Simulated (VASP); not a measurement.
# Sr (P6_3/mmc) in VASP: a series of runs

Sr is run at these levels: PBEsol; tasks: single point, relaxation of cell and atoms.

All numbers are computed with VASP 6.6.1; they aren't measurements. Logs are shortened: lines on timing, memory, paths and dates and some standing lists are left out, and cuts for length are marked.

## Step 1: The cell of the first run

The structure is hexagonal, space group P6_3/mmc (No. 194). Conventional cell: a = 4.195 Å, b = 4.195 Å, c = 6.879 Å, α = 90.00°, β = 90.00°, γ = 120.00°. Within 5.5 Å of Sr (site symmetry -6m2) lie 12 Sr at 4.19 to 4.21 Å.

This isn't the form of Sr at room conditions, which is fcc.

## Step 2: Single point, PBEsol

Input file INCAR:

```
SYSTEM = Sr
ALGO = Normal
EDIFF = 1E-6
ENCUT = 520
GGA = PS
ISIF = 2
ISMEAR = 0
LASPH = .True.
LCHARG = .True.
LELF = .True.
LREAL = .False.
LVHAR = .True.
LWAVE = .False.
NBANDS = 17
NELM = 100
PREC = Accurate
SIGMA = 0.15
```

Input file KPOINTS:

```
k-points
0
Gamma
  12 12 8
  0 0 0
```

Input file POSCAR:

```
Sr
1.0
    4.1945366888      0.0000000000      0.0000000000
   -2.0972683444      3.6325753296      0.0000000000
    0.0000000000      0.0000000000      6.8785266073
Sr
2
Direct
    0.3333333333      0.6666666667      0.2500000000
    0.6666666667      0.3333333333      0.7500000000
```

Potentials or basis: VASP PAW PBE potentials, release 64 (Sr_sv).

Started as:

```
cat potpaw_PBE.64/Sr_sv/POTCAR > POTCAR
mpirun -np 1 vasp_std > vasp.out
```

OUTCAR:

```text
SYSTEM = Sr
   EDIFF = 1E-6
   ENCUT = 520
   GGA = PS
   ISIF = 2
   ISMEAR = 0
   LASPH = .True.
   LREAL = .False.
   NELM = 100
   PREC = Accurate

 ion  position               nearest neighbor table
   1  0.333  0.667  0.250-   2 4.21   2 4.21   2 4.21   2 4.21   2 4.21   2 4.21
   2  0.667  0.333  0.750-   1 4.21   1 4.21   1 4.21   1 4.21   1 4.21   1 4.21

  LATTYP: Found a hexagonal cell.
 ALAT       =     4.1945366888
 C/A-ratio  =     1.6398775640

  Lattice vectors:

 A1 = (   4.1945366888,   0.0000000000,   0.0000000000)
 A2 = (  -2.0972683444,   3.6325753296,   0.0000000000)
 A3 = (   0.0000000000,   0.0000000000,   6.8785266073)

Analysis of symmetry for initial positions (statically):
=====================================================================
 Subroutine PRICEL returns:
 Original cell was already a primitive cell.

 Routine SETGRP: Setting up the symmetry group for a
 hexagonal supercell.

 Subroutine GETGRP returns: Found 24 space group operations
 (whereof 12 operations were pure point group operations)
 out of a pool of 24 trial point group operations.

The static configuration has the point symmetry D_3d.
 The point group associated with its full space group is D_6h.

Analysis of symmetry for dynamics (positions and initial velocities):
=====================================================================
 Subroutine PRICEL returns:
 Original cell was already a primitive cell.

 Routine SETGRP: Setting up the symmetry group for a
 hexagonal supercell.

 Subroutine GETGRP returns: Found 24 space group operations
 (whereof 12 operations were pure point group operations)
 out of a pool of 24 trial point group operations.

The dynamic configuration has the point symmetry D_3d.
 The point group associated with its full space group is D_6h.

 Subroutine INISYM returns: Found 24 space group operations
 (whereof 12 operations are pure point group operations),
 and found     1 'primitive' translations

----------------------------------------------------------------------------------------

                                     Primitive cell

  volume of cell :     104.8079

  direct lattice vectors                    reciprocal lattice vectors
     4.194536689  0.000000000  0.000000000     0.238405353  0.137643395  0.000000000
    -2.097268344  3.632575330  0.000000000     0.000000000  0.275286789  0.000000000
     0.000000000  0.000000000  6.878526607     0.000000000  0.000000000  0.145379971

[... 76 lines left out ...]
   ICHARG =      2    charge: 1-file 2-atom 10-const
   ISPIN  =      1    spin polarized calculation?
   LNONCOLLINEAR =      F non collinear calculations
   LSORBIT =      F    spin-orbit coupling
   LASPH  =      T    aspherical Exc in radial PAW
   ENCUT  =  520.0 eV  38.22 Ry    6.18 a.u.   7.80  7.80 12.79*2*pi/ulx,y,z
   NELM   =    100;   NELMIN=  2; NELMDL= -5     # of ELM steps
   EDIFF  = 0.1E-05   stopping-criterion for ELM
   LREAL  =      F    real-space projection
   EDIFFG = 0.1E-04   stopping-criterion for IOM
   NSW    =      0    number of steps for IOM
   IBRION =     -1    ionic relax: 0-MD 1-quasi-New 2-CG
   NFREE  =      0    steps in history (QN), initial steepest desc. (CG)
   ISIF   =      2    stress and relaxation
   ISYM   =      2    0-nonsym 1-usesym 2-fastsym
   POTIM  = 0.5000    time-step for ionic-motion
   TEBEG  =    0.0;   TEEND  =   0.0 temperature during run
   PSTRESS=    0.0 pullay stress
   NELECT =      20.0000    total number of electrons
   NUPDOWN=      -1.0000    fix difference up-down
   EMIN   =  10.00;   EMAX   =-10.00  energy-range for DOS
   EFERMI =   0.00;   METHOD = LEGACY
   ISMEAR =     0;   SIGMA  =   0.15  broadening in eV -4-tet -1-fermi 0-gaus
   EFERMI_NEDOS =   21; number of points for ismear=-14 and -15
   IALGO  =     38    algorithm
   IMIX   =      4    mixing-type and parameters
     AMIX     =   0.40;   BMIX     =  1.00
     AMIX_MAG =   1.60;   BMIX_MAG =  1.00
  volume/ion in A,a.u.               =      52.40       353.64
  Fermi-wavevector in a.u.,A,eV,Ry     =   0.942512  1.781089 12.086444  0.888329
  Thomas-Fermi vector in A             =   2.070128
   LORBIT       =      0    0 simple, 1 ext, 2 COOP (PROOUT), +10 PAW based schemes
   GGA     = PS    functional components
   LHFCALC =     F    Hartree Fock is set to
   AEXX    =    0.0000 exact exchange contribution
   IVDW    =     0    specifies the selected vdW correction
   LEPSILON=     F    determine dielectric tensor
   LRPA    =     F    only Hartree local field effects (RPA)
 non-spin polarized calculation
 Gauss-broadening in eV      SIGMA  =   0.15
  energy-cutoff  :      520.00
  volume of cell :      104.81
 maximum number of plane-waves:      2853
 NGX is ok and might be reduce to    32

 number of electron      20.0000000 magnetization

 Free energy of the ion-electron system (eV)
  ---------------------------------------------------
  ext. energy  EPLUGINS =         0.00000000
  ---------------------------------------------------
  free energy    TOTEN  =        -3.68404791 eV

  energy without entropy =       -3.65618383  energy(sigma->0) =       -3.67011587

 E-fermi :   1.6748     XC(G=0):  -7.5825

 val. band max:        1.6744219424   @ k =   0.3333   0.1667   0.0000
 cond. band min:       1.6753491716   @ k =   0.3333   0.0000   0.0000
 fundamental gap:      0.0009272292
 Fermi energy:         1.6748250018

 k-point     1 :       0.0000    0.0000    0.0000
  band No.  band energies     occupation
      1     -34.7755      2.00000
      2     -34.7581      2.00000
      3     -16.8999      2.00000
      4     -16.7001      2.00000
      5     -16.7001      2.00000
      6     -16.6688      2.00000
[... 457 lines left out ...]
      4     -16.8171      2.00000
      5     -16.8041      2.00000
      6     -16.7392      2.00000
[... 9 lines left out ...]
     16       5.2877      0.00000
     17       5.4321      0.00000

 [... further k-points ...]
[... 5 lines left out ...]
  --------------------------------------------------------------------------------------
  -------------------------------------------------------------------------------------
  Total       -0.0037519     -0.0037519      0.0036718      0.0000000      0.0000000     -0.0000000
  in kB       -0.0573548     -0.0573548      0.0561302      0.0000000      0.0000000     -0.0000000
  external PRESSURE =      -0.0195265 kB  Pullay stress =       0.0000000 kB

 VOLUME and BASIS-vectors are now :
 -----------------------------------------------------------------------------
  energy-cutoff  :      520.00
  volume of cell :      104.81
      direct lattice vectors                 reciprocal lattice vectors
     4.194536689  0.000000000  0.000000000     0.238405353  0.137643395  0.000000000
    -2.097268344  3.632575330  0.000000000     0.000000000  0.275286789  0.000000000
     0.000000000  0.000000000  6.878526607     0.000000000  0.000000000  0.145379971

 POSITION                                       TOTAL-FORCE (eV/Angst)
 -----------------------------------------------------------------------------------
     -0.00000      2.42172      1.71963        -0.000000      0.000000      0.000000
      2.09727      1.21086      5.15889         0.000000      0.000000      0.000000
 -----------------------------------------------------------------------------------
    total drift:                               -0.000000      0.000000     -0.000000

  FREE ENERGIE OF THE ION-ELECTRON SYSTEM (eV)
  ---------------------------------------------------
  free  energy   TOTEN  =        -3.6840479109 eV

  energy  without entropy=       -3.6561838265  energy(sigma->0) =       -3.67011587
```

It took 48 s on 1 thread of Intel Xeon 6975P-C (Granite Rapids), shared host; peak memory 0.31 GiB.

Results:

```yaml
Free_energy: -3.6840 eV
Pressure: 0.0 GPa
Band_gap_on_the_k_mesh: zero (bands 10 and 11 overlap by 0.23 eV)
```

Caveat: the PAW data sets were made with another functional, which shifts forces and pressure a little.

## Step 3: Single point, PBEsol

Input file INCAR:

```
  PREC = Accurate
  ENCUT = 520
  EDIFF = 1E-6
  ISMEAR = 0
  SIGMA = 0.1
  LREAL = F
  LASPH = T
  NELM = 100
  ALGO = Normal
  ISIF = 2
  LWAVE = F
  LCHARG = T
  GGA = PS
  LELF = T
  LVHAR = T
  NBANDS = 17
```

Input file KPOINTS:

```
Automatic mesh
0
Gamma
  12 12 6
```

POSCAR is that of step 2.

Potentials or basis: VASP PAW PBE potentials, release 64 (Sr_sv).

Started as:

```
cat potpaw_PBE.64/Sr_sv/POTCAR > POTCAR
mpirun -np 1 vasp_std > vasp.out
```

It took 43 s on 1 thread of Intel Xeon 6975P-C (Granite Rapids), shared host; peak memory 0.28 GiB.

The run converged. Its results:

| Property | Result |
| --- | --- |
| Free energy | -3.6758 eV |
| Pressure | 0.0 GPa |
| Band gap on the k mesh | zero (bands 10 and 11 overlap by 0.23 eV) |

Levels at points of the mesh, in eV from the Fermi level:
| k point | band 7 | band 8 | band 9 | band 10 | band 11 | band 12 | band 13 | band 14 |
| --- | --- | --- | --- | --- | --- | --- | --- | --- |
| (0.00, 0.00, 0.00) | -18.35 | -18.35 | -3.76 | -1.21 | 0.10 | 2.31 | 2.33 | 2.33 |
| (0.50, 0.00, 0.00) | -18.40 | -18.38 | -1.15 | -0.54 | 0.01 | 0.21 | 1.33 | 1.93 |
| (0.00, 0.00, 0.50) | -18.37 | -18.37 | -2.78 | -2.78 | 1.26 | 1.26 | 2.32 | 2.32 |
| (0.50, 0.00, 0.50) | -18.41 | -18.41 | -0.87 | -0.87 | 0.28 | 0.28 | 1.32 | 1.32 |

Caveat: the PAW data sets were made with another functional, which shifts forces and pressure a little.

## Step 4: Relaxation of cell and atoms, PBEsol

This run uses another cell than the first one, of 56.71 Å³/atom.

Input file INCAR:

```
PREC = Accurate ; ENCUT = 600
EDIFF = 1E-6 ; ISMEAR = 0
SIGMA = 0.1 ; LREAL = False
LASPH = True ; NELM = 100
ALGO = Normal ; ISIF = 3
LWAVE = False ; LCHARG = False
GGA = PS ; IBRION = 2
NSW = 100 ; EDIFFG = -0.005
```

KPOINTS is that of step 3.

Input file POSCAR:

```
Sr
1.0
    4.3100002207      0.0000000000      0.0000000000
   -2.1550001104      3.7325696814      0.0000000000
    0.0000000000      0.0000000000      7.0500000000
Sr
2
Direct
    0.3333333333      0.6666666667      0.2500000000
    0.6666666667      0.3333333333      0.7500000000
```

Started as:

```
cat potpaw_PBE.64/Sr_sv/POTCAR > POTCAR
mpirun -np 1 vasp_std > vasp.out
```

Wall time 2.4 min (1 thread of Intel Xeon 6975P-C (Granite Rapids), shared host); peak memory 0.36 GiB.

It converged, with:

```
Free energy                           : -3.6757 eV
Relaxed volume                        : 52.42 Å³/atom
Relaxed cell                          : a = 4.195 Å, b = 4.195 Å, c = 6.878 Å, α = 90.00°, β = 90.00°, γ = 120.00°
Space group after relaxing (to 0.1 Å) : P6_3/mmc (No. 194)
Energy gained by relaxing             : 11.7 meV/atom
Ionic steps                           : 4
Pressure after relaxing               : 0.0 GPa
Band gap on the k mesh                : zero (bands 10 and 11 overlap by 0.23 eV)
```

Step by step:
```csv
step,energy change (eV),largest force (eV/Å),pressure (GPa),volume (Å³)
1,0.0000,0.0000,-0.83,113.42
2,-0.0185,0.0000,-0.41,108.65
3,-0.0233,0.0000,0.03,104.57
4,-0.0233,0.0000,0.01,104.83
```

Final structure:
```
Sr
1.0
     4.19526    0.00000    0.00000
    -2.09763    3.63320    0.00000
     0.00000    0.00000    6.87786
Sr
2
Direct
  0.33333 0.66667 0.25000
  0.66667 0.33333 0.75000
```

Levels at points of the mesh, in eV from the Fermi level:
| k point | band 6 | band 7 | band 8 | band 9 | band 10 | band 11 | band 12 | band 13 | band 14 |
| --- | --- | --- | --- | --- | --- | --- | --- | --- | --- |
| (0.00, 0.00, 0.00) | -18.35 | -18.35 | -18.35 | -3.76 | -1.20 | 0.10 | 2.31 | 2.33 | 2.33 |
| (0.50, 0.00, 0.00) | -18.44 | -18.40 | -18.38 | -1.15 | -0.54 | 0.01 | 0.21 | 1.33 | 1.93 |
| (0.00, 0.00, 0.50) | -18.37 | -18.37 | -18.37 | -2.78 | -2.78 | 1.26 | 1.26 | 2.32 | 2.32 |
| (0.50, 0.00, 0.50) | -18.41 | -18.41 | -18.41 | -0.87 | -0.87 | 0.28 | 0.28 | 1.32 | 1.32 |

Caveat: the PAW data sets were made with another functional, which shifts forces and pressure a little.

## Step 5: Summary

```tsv
task	cell	k mesh	cutoff (eV)	smearing	gap on the mesh (eV)	pressure (GPa)
single point	a = 4.195, b = 4.195, c = 6.879 Å, angles 90.0, 90.0, 120.0°, 2 atoms	12 × 12 × 8	520	gaussian 0.15 eV	none	0.0
single point	a = 4.195, b = 4.195, c = 6.879 Å, angles 90.0, 90.0, 120.0°, 2 atoms	12 × 12 × 6	520	gaussian 0.1 eV	none	0.0
relaxation of cell and atoms	relaxed from a = 4.310, b = 4.310, c = 7.050 Å, angles 90.0, 90.0, 120.0°, 2 atoms	12 × 12 × 6	600	gaussian 0.1 eV	none	0.0
```

Alike in all rows: level PBEsol; potentials or basis VASP PAW PBE potentials, release 64 (Sr_sv); no spin polarisation.

Caveats: the PAW data sets were made with another functional, which shifts forces and pressure a little.

Absolute energies hang on the potentials; compare differences alone.
